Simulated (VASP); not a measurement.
# GaSi15HC16 (a cell with a defect) in VASP: a series of runs

Runs on GaSi15HC16 (a cell with a defect). Level: PBE. Tasks: single point.

Program: VASP 6.6.1. These are calculated values, not measurements. Logs are shortened: lines on timing, memory, paths and dates and some standing lists are left out, and cuts for length are marked.

## Step 1: The cell of the first run

The cell holds a defect, 33 atoms: a = 6.188 Å, b = 6.188 Å, c = 10.129 Å, α = 90.00°, β = 90.00°, γ = 120.00°.

## Step 2: Single point, PBE, collinear spin

INCAR reads:

```
SYSTEM = GaSi15HC16
PREC = Accurate ; ENCUT = 520
EDIFF = 1E-6 ; ISMEAR = -1
SIGMA = 0.01 ; LREAL = Auto
LASPH = .True. ; NELM = 200
ALGO = Normal ; ISIF = 2
LWAVE = .False. ; LCHARG = .False.
ISPIN = 2 ; MAGMOM = 0 0 0 0 0 0 0 0 0.01 0 0 0 0 0 0 0.02 0.02 0.05 0.02 0.02 0.04 0.02 0.16 0.03 0.02 0.03 0.02 0.01 0.06 0.02 0.11 0.03 0
LORBIT = 11 ; NUPDOWN = 1.0
GGA = PE ; NELECT = 137.0
NBANDS = 95 ; GGA_COMPAT = .False.
```

KPOINTS reads:

```
regular mesh
0
Gamma
  1 1 1
  0 0 0
```

POSCAR reads:

```
GaSi15HC16
1.0
    6.1879230237      0.0000000581      0.0000000000
   -3.0939615622      5.3588985062      0.0000000000
    0.0000000000      0.0000000000     10.1287833661
Si Ga C H
15 1 16 1
Direct
    0.3360963793      0.1656957158      0.9381920558
    0.0057253306      0.0023509549      0.6961913179
   -0.0020776477      0.0018579515      0.1852786446
    0.3362977124      0.6665885995      0.9380334963
    0.1725135440      0.8328353453      0.4338844570
    0.0049926859      0.4985474187      0.6887703496
   -0.0013148694      0.5035765522      0.1866121327
    0.8354421137      0.1663793813      0.9382566025
    0.6660909826      0.3358712190      0.4361779379
    0.5031911290     -0.0014703444      0.6884570122
    0.4989567504      0.0043456951      0.1856109654
    0.8373950535      0.6657186396      0.9389050752
    0.6516005907      0.8341857095      0.4321015981
    0.5053123855      0.4995895517      0.6897469509
    0.4993587440      0.5029696311      0.1864698178
    0.1669342563      0.3293731109      0.4379518290
    0.3401465146      0.1661688032      0.7505736604
    0.1624293153      0.3361784747      0.2398504587
   -0.0169530590     -0.0261400965      0.5063556038
    0.0013358060     -0.0006633026     -0.0009147627
    0.3381870696      0.6651431705      0.7499289082
    0.1652403793      0.8381114606      0.2484256553
   -0.0075049649      0.5068694964      0.5021945421
    0.0022177231      0.5005025737     -0.0003778030
    0.8369078744      0.1660275365      0.7504837906
    0.6645968830      0.3378455271      0.2489949490
    0.4996100621      0.0042978859      0.5011958811
    0.5018582060      0.0002066057     -0.0000921792
    0.8386159947      0.6646358803      0.7524199591
    0.6638689588      0.8370946210      0.2477604239
    0.5138788700      0.5099214224      0.5042996691
    0.5020357087      0.5000531648     -0.0011755390
    0.8532530488      0.7648947821      0.5318663438
```

Potentials or basis: VASP PAW PBE potentials, release 64 (Si, Ga_d, C, H).

Launch:

```console
$ cat potpaw_PBE.64/Si/POTCAR potpaw_PBE.64/Ga_d/POTCAR potpaw_PBE.64/C/POTCAR potpaw_PBE.64/H/POTCAR > POTCAR
$ mpirun -np 1 vasp_gam > vasp.out
```

OUTCAR:

```text
SYSTEM = GaSi15HC16
   PREC = Accurate
   ENCUT = 520
   EDIFF = 1E-6
   ISMEAR = -1
   LREAL = Auto
   LASPH = .True.
   NELM = 200
   ISIF = 2
   ISPIN = 2
   LORBIT = 11
   NUPDOWN = 1.0
   GGA = PE
   NELECT = 137.0

 ion  position               nearest neighbor table
   1  0.336  0.166  0.938-  28 1.88  32 1.89  20 1.90  17 1.90   2 3.02  11 3.05  14 3.09   8 3.09
                             4 3.09  12 3.09   3 3.09  15 3.10  12 3.10   4 3.10  10 3.10   8 3.10
   2  0.006  0.002  0.696-  25 1.86  17 1.87  29 1.90  19 1.93   1 3.02   8 3.04  12 3.05   6 3.07
                            14 3.08  10 3.09  10 3.10  14 3.10   6 3.12
   3  0.998  0.002  0.185-  18 1.87  22 1.89  20 1.89  30 1.90   8 3.05  12 3.08   7 3.09  15 3.09
                             1 3.09  11 3.09  11 3.10  15 3.10   7 3.10  13 3.11   5 3.12
   4  0.336  0.667  0.938-  32 1.88  28 1.89  24 1.90  21 1.91  15 3.07  12 3.08   6 3.09   1 3.09
                             8 3.09  10 3.09  11 3.09  14 3.09   8 3.10   1 3.10   7 3.10  12 3.10
   5  0.173  0.833  0.434-  22 1.88  27 1.88  23 1.88  19 1.92  13 2.96  11 3.06   7 3.06   9 3.08
                             9 3.10   3 3.12  10 3.13   6 3.14
   6  0.005  0.499  0.689-  25 1.89  21 1.89  23 1.89  29 1.89   2 3.07   4 3.09  10 3.09   8 3.09
                            14 3.09  14 3.10  10 3.10  12 3.10   2 3.12   9 3.14   5 3.14
   7  0.999  0.504  0.187-  18 1.85  24 1.89  26 1.90  22 1.90  12 3.05   5 3.06   3 3.09  15 3.09
                            11 3.09   9 3.09  11 3.10   8 3.10  15 3.10   4 3.10   3 3.10
   8  0.835  0.166  0.938-  20 1.89  28 1.89  24 1.90  25 1.90   2 3.04   3 3.05  12 3.08  11 3.09
                             1 3.09   4 3.09   6 3.09  10 3.09   4 3.10   7 3.10   1 3.10  12 3.10
   9  0.666  0.336  0.436-  23 1.87  31 1.88  27 1.89  26 1.90  13 3.06   5 3.08   7 3.09  15 3.10
                            11 3.10  14 3.10   5 3.10  13 3.13  10 3.13   6 3.14
  10  0.503  0.999  0.688-  17 1.88  21 1.89  25 1.90  27 1.90   6 3.09  13 3.09   4 3.09   2 3.09
                             8 3.09  14 3.09  14 3.09   2 3.10   1 3.10   6 3.10   5 3.13   9 3.13
  11  0.499  0.004  0.186-  28 1.88  30 1.89  22 1.90  26 1.90  13 3.04   1 3.05   5 3.06  15 3.08
                             8 3.09   7 3.09   3 3.09   4 3.09   3 3.10   7 3.10   9 3.10  15 3.10
  12  0.837  0.666  0.939-  24 1.87  29 1.89  20 1.89  32 1.90   2 3.05   7 3.05   3 3.08   8 3.08
                             4 3.08  14 3.09   1 3.09  15 3.09   1 3.10   4 3.10   8 3.10   6 3.10
  13  0.652  0.834  0.432-  33 1.82  27 1.86  30 1.87  31 1.89  19 1.94   5 2.96  11 3.04  15 3.06
                             9 3.06  10 3.09   3 3.11   9 3.13
  14  0.505  0.500  0.690-  31 1.88  21 1.88  17 1.89  29 1.90   2 3.08   1 3.09  12 3.09   6 3.09
                             4 3.09  10 3.09  10 3.09   6 3.10   9 3.10   2 3.10
  15  0.499  0.503  0.186-  26 1.88  18 1.88  30 1.90  32 1.90  13 3.06   4 3.07  11 3.08   3 3.09
                             7 3.09  12 3.09   1 3.10   9 3.10   7 3.10   3 3.10  11 3.10
  16  0.167  0.329  0.438-  31 1.98  23 2.00  18 2.01  19 2.03
  17  0.340  0.166  0.751-   2 1.87  10 1.88  14 1.89   1 1.90
  18  0.162  0.336  0.240-   7 1.85   3 1.87  15 1.88  16 2.01
  19  0.983  0.974  0.506-  33 1.16   5 1.92   2 1.93  13 1.94  16 2.03
  20  0.001  0.999  0.999-   3 1.89   8 1.89  12 1.89   1 1.90
  21  0.338  0.665  0.750-  14 1.88   6 1.89  10 1.89   4 1.91
  22  0.165  0.838  0.248-   5 1.88   3 1.89  11 1.90   7 1.90
  23  0.992  0.507  0.502-   9 1.87   5 1.88   6 1.89  16 2.00
  24  0.002  0.501  1.000-  12 1.87   7 1.89   8 1.90   4 1.90
  25  0.837  0.166  0.750-   2 1.86   6 1.89  10 1.90   8 1.90
[... 340 lines left out ...]
 k-point     1 :       0.0000    0.0000    0.0000
  band No.  band energies     occupation
      1      -7.4847      1.00000
      2      -6.5440      1.00000
      3      -6.3817      1.00000
      4      -6.3423      1.00000
      5      -6.1488      1.00000
      6      -6.1383      1.00000
[... 72 lines left out ...]
     79      12.3263      0.00000
     80      12.8260      0.00000
 [bands above 80 left out]

------------------------ aborting loop because EDIFF is reached ----------------------------------------

  FORCE on cell =-STRESS in cart. coord.  units (eV):
  Direction    XX          YY          ZZ          XY          YZ          ZX
  --------------------------------------------------------------------------------------
  -------------------------------------------------------------------------------------
  Total       13.8289586      9.4988858    -13.2293165     -0.6515552      2.0588267      2.3316681
  in kB       65.9663325     45.3111965    -63.1059441     -3.1080218      9.8209310     11.1224279
  external PRESSURE =      16.0571950 kB  Pullay stress =       0.0000000 kB

 VOLUME and BASIS-vectors are now :
 -----------------------------------------------------------------------------
  energy-cutoff  :      520.00
  volume of cell :      335.88
      direct lattice vectors                 reciprocal lattice vectors
     6.187923024  0.000000058  0.000000000     0.161605112  0.093302757  0.000000000
    -3.093961562  5.358898506  0.000000000    -0.000000002  0.186605511  0.000000000
     0.000000000  0.000000000 10.128783366     0.000000000  0.000000000  0.098728541

 POSITION                                       TOTAL-FORCE (eV/Angst)
 -----------------------------------------------------------------------------------
      1.56708      0.88795      9.50274        -0.104892      0.270294      0.405216
      0.02815      0.01260      7.05157         0.143850     -0.442654      0.457150
      6.16932      0.00996      1.87665        -0.010748      0.545310      0.160814
      0.01858      3.57218      9.50114        -0.038735      0.060540      0.273858
     -1.50926      4.46308      4.39472         0.255674     -0.230824      0.129042
     -1.51159      2.67167      6.97641        -0.080290      0.045804      0.229720
[... 25 lines left out ...]
      1.55941      2.67973     10.11688         0.062376     -0.129076     -0.003213
      2.91331      4.09899      5.38716         0.585921      2.415131     -0.077091
 -----------------------------------------------------------------------------------
    total drift:                               -0.041138     -0.023886     -0.018141

  FREE ENERGIE OF THE ION-ELECTRON SYSTEM (eV)
  ---------------------------------------------------
  free  energy   TOTEN  =      -227.4375645151 eV

  energy  without entropy=     -227.4373776946  energy(sigma->0) =     -227.43747110

 total charge

# of ion       s       p       d       tot
------------------------------------------
    1        0.666   0.978   0.000   1.644
    2        0.664   0.975   0.000   1.639
    3        0.663   0.979   0.000   1.642
    4        0.666   0.977   0.000   1.643
    5        0.681   0.970   0.000   1.651
    6        0.663   0.976   0.000   1.639
[... 25 lines left out ...]
   32        0.782   1.777   0.000   2.559
   33        0.557   0.070   0.000   0.628
--------------------------------------------------
tot         23.956  44.123  10.096  78.175

 magnetization (x)

# of ion       s       p       d       tot
------------------------------------------
    1       -0.000  -0.000   0.000  -0.001
    2       -0.001  -0.002   0.000  -0.003
    3       -0.001  -0.001   0.000  -0.001
    4       -0.001  -0.000   0.000  -0.001
    5       -0.001  -0.003   0.000  -0.004
    6       -0.002  -0.002   0.000  -0.004
[... 25 lines left out ...]
   32        0.001   0.027   0.000   0.028
   33       -0.002   0.000   0.000  -0.002
--------------------------------------------------
tot          0.009   0.564   0.016   0.590
```

stdout:

```text
POSCAR found type information on POSCAR SiGaC H
 POSCAR found :  4 types and      33 ions
 scaLAPACK will be used
 LDA part: xc-table for (Slater+PW92), standard interpolation
 POSCAR, INCAR and KPOINTS ok, starting setup
 FFT: planning ... GRIDC
 FFT: planning ... GRID_SOFT
 FFT: planning ... GRID
 WAVECAR not read
 entering main loop
 the old and the new charge density differ
 old charge density:   138.00000 new  137.00000
    0.364E+01
```

Run time: 3.6 min. Hardware: 1 thread of Intel Xeon 8481C, shared host; peak memory 0.57 GiB.

Results:

* Free energy: -227.4376 eV
* Largest force: 3.816 eV/Å
* Net moment: 1.00 μB per cell
* Site moments: Si -0.00, +0.00 (each value once); Ga +0.05; C +0.01, +0.04, +0.03, +0.13, +0.02, +0.05, +0.09 (each value once); H -0.00 μB
* Valence electrons inside the program's atomic spheres: Si 1.64, 1.65, 1.66 (each value once); Ga 11.88; C 2.57, 2.54, 2.58, 2.56, 2.53 (each value once); H 0.63

Forces in eV/Å, atoms in the order of the input:
```
Si  -0.105  0.270  0.405
Si   0.144 -0.443  0.457
Si  -0.011  0.545  0.161
Si  -0.039  0.061  0.274
Si   0.256 -0.231  0.129
Si  -0.080  0.046  0.230
Si   0.124 -0.007 -0.055
Si  -0.029  0.189  0.376
Si   0.137 -0.483 -0.199
Si   0.122 -0.126  0.469
Si  -0.047  0.105  0.272
Si  -0.178  0.137  0.016
Si  -0.210 -0.314  0.009
Si   0.171  0.010  0.312
Si  -0.304 -0.049 -0.090
Ga  -0.147  0.525 -1.193
C   -0.424  0.195 -0.442
C    0.389 -0.550 -0.399
C   -0.040 -3.649  1.115
C    0.039 -0.239 -0.308
C   -0.212  0.099 -0.431
C    0.278 -0.093 -0.025
C   -0.073  0.798  0.586
C   -0.015 -0.117 -0.090
C   -0.075  0.125 -0.397
C    0.169 -0.213 -0.050
C   -0.116  0.132 -0.866
C    0.019 -0.058 -0.323
C   -0.223  0.475 -0.032
C   -0.023 -0.070 -0.038
C   -0.147  0.644  0.208
C    0.062 -0.129 -0.003
H    0.586  2.415 -0.077
```

Caveat: the k points lie up to 1.17 Å⁻¹ apart, too coarse for converged energies, forces and pressures; the cell carries a net charge on a neutralising background, which shifts energy and pressure; the cell is charged against a uniform background, so pressure and absolute levels hang on convention; the total moment is fixed, so each spin has its own Fermi level and the state may be an excited one.

## Step 3: Single point, PBE

INCAR reads:

```
SYSTEM = GaSi15HC16
PREC = Accurate ; ENCUT = 520
EDIFF = 1E-6 ; ISMEAR = -1
SIGMA = 0.01 ; LREAL = Auto
LASPH = .True. ; NELM = 120
ALGO = Normal ; ISIF = 2
LWAVE = .False. ; LCHARG = .False.
GGA = PE ; NBANDS = 91
GGA_COMPAT = .False.
```

KPOINTS reads:

```
Automatic mesh
0
Gamma
  2 2 2
  0.5 0.5 0.5
```

POSCAR reads:

```
GaSi15HC16
1.0
    6.1879230237      0.0000000581      0.0000000000
   -3.0939615622      5.3588985062      0.0000000000
    0.0000000000      0.0000000000     10.1287833661
Si Ga C H
15 1 16 1
Direct
    0.3380769953      0.1681741908      0.9383680430
    0.0062251365      0.0049805744      0.6952216430
    0.0016000282      0.0020839556      0.1857703724
    0.3373484419      0.6675542904      0.9379055935
    0.1742825926      0.8319322022      0.4350455886
    0.0044209039      0.5038832071      0.6879544334
    0.0011852664      0.4998453428      0.1866635362
    0.8378937676      0.1688038863      0.9384275619
    0.6711245842      0.3396789922      0.4376399503
    0.5043615134      0.0011183755      0.6884117072
    0.5015658031      0.0033230004      0.1867848318
    0.8373502173      0.6670839104      0.9382416944
    0.6551870394      0.8342160948      0.4331200510
    0.5061638043      0.5036099667      0.6890970298
    0.4985081721      0.4988319288      0.1860344333
    0.1688663033      0.3344093683      0.4369923227
    0.3410484641      0.1691026499      0.7510497957
    0.1649567743      0.3327789389      0.2416256068
   -0.0134397028     -0.0263328210      0.5065570978
    0.0025386406      0.0002546243     -0.0004374801
    0.3384859846      0.6678549955      0.7506529158
    0.1673709941      0.8356910967      0.2492771633
   -0.0027138223      0.5063737550      0.5038466598
    0.0033313223      0.5027576894      0.0004088562
    0.8385225304      0.1698042578      0.7509724019
    0.6673509790      0.3366135364      0.2501680497
    0.5032216362      0.0050388721      0.5014695185
    0.5035546025      0.0019014046      0.0006715599
    0.8391938327      0.6688943716      0.7535973742
    0.6657784006      0.8348501335      0.2482280575
    0.5168823066      0.5096686286      0.5045502178
    0.5044432967      0.5022073564     -0.0000613946
    0.8597869180      0.7644590847      0.5318848125
```

Potentials or basis: VASP PAW PBE potentials, release 64 (Si, Ga_d, C, H).

Launch:

```console
$ cat potpaw_PBE.64/Si/POTCAR potpaw_PBE.64/Ga_d/POTCAR potpaw_PBE.64/C/POTCAR potpaw_PBE.64/H/POTCAR > POTCAR
$ mpirun -np 1 vasp_std > vasp.out
```

OUTCAR:

```text
SYSTEM = GaSi15HC16
   PREC = Accurate
   ENCUT = 520
   EDIFF = 1E-6
   ISMEAR = -1
   LREAL = Auto
   LASPH = .True.
   NELM = 120
   ISIF = 2
   GGA = PE

 ion  position               nearest neighbor table
   1  0.338  0.168  0.938-  28 1.89  32 1.90  17 1.90  20 1.90   2 3.04  11 3.07  15 3.07   3 3.09
                            12 3.09   8 3.09   4 3.09   4 3.10   8 3.10  10 3.10  14 3.10  12 3.10
   2  0.006  0.005  0.695-  25 1.87  17 1.88  29 1.90  19 1.92   1 3.04   8 3.04  12 3.06  14 3.09
                             6 3.09  10 3.09  10 3.10   6 3.10  14 3.10
   3  0.002  0.002  0.186-  18 1.86  20 1.89  22 1.89  30 1.91   8 3.07  15 3.07   7 3.08  12 3.08
[... 1301 lines left out ...]
  external PRESSURE =      37.1780155 kB  Pullay stress =       0.0000000 kB

 VOLUME and BASIS-vectors are now :
 -----------------------------------------------------------------------------
  energy-cutoff  :      520.00
  volume of cell :      335.88
      direct lattice vectors                 reciprocal lattice vectors
     6.187923024  0.000000058  0.000000000     0.161605112  0.093302757  0.000000000
    -3.093961562  5.358898506  0.000000000    -0.000000002  0.186605511  0.000000000
     0.000000000  0.000000000 10.128783366     0.000000000  0.000000000  0.098728541

 POSITION                                       TOTAL-FORCE (eV/Angst)
 -----------------------------------------------------------------------------------
      1.57167      0.90123      9.50453        -0.110466      0.068370      0.099259
      0.02311      0.02669      7.04175         0.118514     -0.106340      0.098944
      0.00345      0.01117      1.88163        -0.095616      0.085436      0.111201
      0.02210      3.57736      9.49984        -0.098473      0.067065      0.078075
     -1.49552      4.45824      4.40648         0.105368     -0.129306      0.146716
     -1.53164      2.70026      6.96814         0.078092     -0.021912      0.103822
[... 25 lines left out ...]
      1.56765      2.69128     10.12816         0.059164     -0.061331     -0.072137
      2.95509      4.09666      5.38735         0.297625      0.642724      0.017172
 -----------------------------------------------------------------------------------
    total drift:                               -0.058439     -0.049041     -0.043283

  FREE ENERGIE OF THE ION-ELECTRON SYSTEM (eV)
  ---------------------------------------------------
  free  energy   TOTEN  =      -239.1598527730 eV

  energy  without entropy=     -239.1598527730  energy(sigma->0) =     -239.15985277
```

OSZICAR:

```text
N       E                     dE             d eps       ncg     rms          rms(c)
DAV:   1     0.852158941710E+03    0.85216E+03   -0.59323E+04  2184   0.153E+03
DAV:   2    -0.130973740472E+03   -0.98313E+03   -0.90806E+03  2616   0.345E+02
DAV:   3    -0.261670719574E+03   -0.13070E+03   -0.12714E+03  2556   0.122E+02
DAV:   4    -0.268592631423E+03   -0.69219E+01   -0.68670E+01  2864   0.295E+01
DAV:   5    -0.268837353329E+03   -0.24472E+00   -0.24394E+00  2784   0.528E+00    0.347E+01
DAV:   6    -0.239639657440E+03    0.29198E+02   -0.91522E+01  3128   0.394E+01    0.147E+01
DAV:   7    -0.239289162924E+03    0.35049E+00   -0.13337E+01  2928   0.995E+00    0.701E+00
DAV:   8    -0.239183918226E+03    0.10524E+00   -0.12263E+00  3293   0.559E+00    0.201E+00
DAV:   9    -0.239157308384E+03    0.26610E-01   -0.16349E-01  3432   0.308E+00    0.372E-01
DAV:  10    -0.239158890600E+03   -0.15822E-02   -0.34476E-02  2653   0.556E-01    0.207E-01
DAV:  11    -0.239159574489E+03   -0.68389E-03   -0.30222E-03  2600   0.212E-01    0.107E-01
DAV:  12    -0.239159831751E+03   -0.25726E-03   -0.69143E-04  2933   0.102E-01    0.334E-02
DAV:  13    -0.239159850300E+03   -0.18549E-04   -0.75018E-05  2904   0.363E-02    0.109E-02
DAV:  14    -0.239159852670E+03   -0.23699E-05   -0.24032E-05  3024   0.203E-02    0.699E-03
DAV:  15    -0.239159852773E+03   -0.10280E-06   -0.33859E-06  1872   0.682E-03
   1 F= -.23915985E+03 E0= -.23915985E+03  d E =-.534075E-12
```

stdout:

```text
POSCAR found type information on POSCAR SiGaC H
 POSCAR found :  4 types and      33 ions
 scaLAPACK will be used
 LDA part: xc-table for (Slater+PW92), standard interpolation
 POSCAR, INCAR and KPOINTS ok, starting setup
 FFT: planning ... GRIDC
 FFT: planning ... GRID_SOFT
 FFT: planning ... GRID
 WAVECAR not read
 entering main loop
```

It took 16 min on 1 thread of Oxide Virtual Turin-like, shared host; peak memory 0.54 GiB.

What came out:

```yaml
Free_energy: -239.1599 eV
Pressure: 3.7 GPa
Largest_force: 0.839 eV/Å
Band_gap_on_the_k_mesh: 2.67 eV
```

Forces in eV/Å, atoms in the order of the input:
```
Si  -0.110  0.068  0.099
Si   0.119 -0.106  0.099
Si  -0.096  0.085  0.111
Si  -0.098  0.067  0.078
Si   0.105 -0.129  0.147
Si   0.078 -0.022  0.104
Si  -0.095  0.067  0.083
Si  -0.116  0.063  0.085
Si   0.102  0.008  0.123
Si   0.108 -0.047  0.127
Si  -0.076  0.069  0.114
Si  -0.108  0.069  0.080
Si  -0.091 -0.141 -0.052
Si   0.095 -0.012  0.075
Si  -0.114  0.043  0.137
Ga   0.012  0.175 -0.089
C   -0.197  0.103 -0.153
C    0.266 -0.107 -0.270
C    0.115 -0.764  0.329
C    0.092 -0.061 -0.080
C   -0.153  0.091 -0.097
C    0.176 -0.105 -0.093
C   -0.169  0.119 -0.050
C    0.076 -0.083 -0.090
C   -0.168  0.067 -0.102
C    0.142 -0.110 -0.118
C   -0.141  0.063 -0.188
C    0.070 -0.042 -0.109
C   -0.134  0.128 -0.089
C    0.116 -0.057 -0.034
C   -0.162 -0.082 -0.124
C    0.059 -0.061 -0.072
H    0.298  0.643  0.017
```

Stress tensor (GPa, compression positive):
```
 4.59 -0.80  0.18
-0.80  1.45  0.70
 0.18  0.70  5.11
```

Caveat: the k points lie up to 0.59 Å⁻¹ apart.
